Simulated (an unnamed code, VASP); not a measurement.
**Two plane-wave programs on HfAl3N4**

```xyz
8
Lattice="-2.3784 2.3784 4.7569 2.3784 -2.3784 4.7569 2.3784 2.3784 -4.7569" Properties=species:S:1:pos:R:3 pbc="T T T"
Hf    0.0000    0.0000    4.7569
Al    0.0000    0.0000    0.0000
Al    0.0000    2.3784    2.3784
Al    2.3784    0.0000    2.3784
N     0.0000    0.0000    7.1353
N     0.0000    0.0000    2.3784
N     0.0000    2.3784    0.0000
N     2.3784    0.0000    0.0000
```

Alike in both runs: task single point; functional PBE; k mesh 6 × 6 × 6; occupations gaussian, width 0.1 eV; no spin polarisation.

```csv
,VASP,unnamed code
version,VASP 6.6.1,unnamed code
potentials or method,"VASP PAW PBE potentials, release 64 (Hf_pv, Al, N)","scalar-relativistic, plane waves, PAW"
plane-wave cutoff (eV),520,420
valence electrons in the cell,39,55
```

|  | VASP | unnamed code | unnamed code less VASP |
| --- | --- | --- | --- |
| gap on the k mesh at the Fermi level (eV) | none | none | - |
| rms of the force components (eV/Å) | 0.103 | 0.088 | -0.0150 |

Atom by atom the forces differ by 0.015 eV/Å (rms over components). A gap of «none» marks a metal or a gap that the smearing closes. VASP's potentials hold 39 valence electrons a cell and the unnamed code's 55, so a difference there can come from the potentials and not from the codes.

Spin-orbit coupling is off throughout.

How long it took:

|  | VASP | unnamed code |
| --- | --- | --- |
| wall time | not given | 8.1 s |
| run on | 1 core | 1 thread |
| processor | AMD EPYC 9R45 (Zen 5) | Intel Xeon Platinum 8375C (Ice Lake) |
| launch command | `mpirun -np 1 vasp_std > vasp.out` | `dft run input.yaml --threads 1 --pin off --max-ram 2560MiB --backend cpu --events-out ev --progress --plain --runs-dir out` |

Each run was timed once on a shared host, so it is rough. A time includes anything else that the run computed. The unnamed code was a development build.
